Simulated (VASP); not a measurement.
# Ge: single point with PBE

The system is Ge.

```xyz
2
Lattice="0.0000 2.8808 2.8808 2.8808 0.0000 2.8808 2.8808 2.8808 0.0000" Properties=species:S:1:pos:R:3 pbc="T T T"
Ge    0.0000    0.0000    0.0000
Ge    1.4404    1.4404    1.4404
```

- Program: VASP 6.6.1
- Task: single point
- Functional: PBE
- Potentials or basis: VASP PAW PBE potentials, release 64 (Ge_d)
- Cutoff: 410 eV
- k mesh: 12 × 12 × 12
- Occupations: gaussian, width 0.1 eV
- Spin: no spin polarisation
- Dipole correction: no
- k mesh for the DOS: 18 × 18 × 18
- Occupations for the DOS: tetrahedron
- Further INCAR settings: ALGO = Normal; EDIFF = 1e-06; NBANDS = 21

The valence electrons inside the program's atomic spheres are Ge 12.36.

Levels at points of the mesh, in eV from the Fermi level:
```tsv
k point	band 11	band 12	band 13	band 14	band 15	band 16	band 17	band 18
(0.00, 0.00, 0.00)	-12.37	-0.45	0.00	0.00	0.00	2.53	2.53	2.53
(0.50, 0.00, 0.00)	-10.41	-7.36	-1.32	-1.32	0.03	3.72	3.72	7.10
(0.50, 0.50, 0.00)	-8.69	-8.69	-2.89	-2.89	0.82	0.82	9.07	9.07
```

Wall time 2.1 min on 1 thread of Intel Xeon 8481C (shared host), peak memory 0.23 GiB.
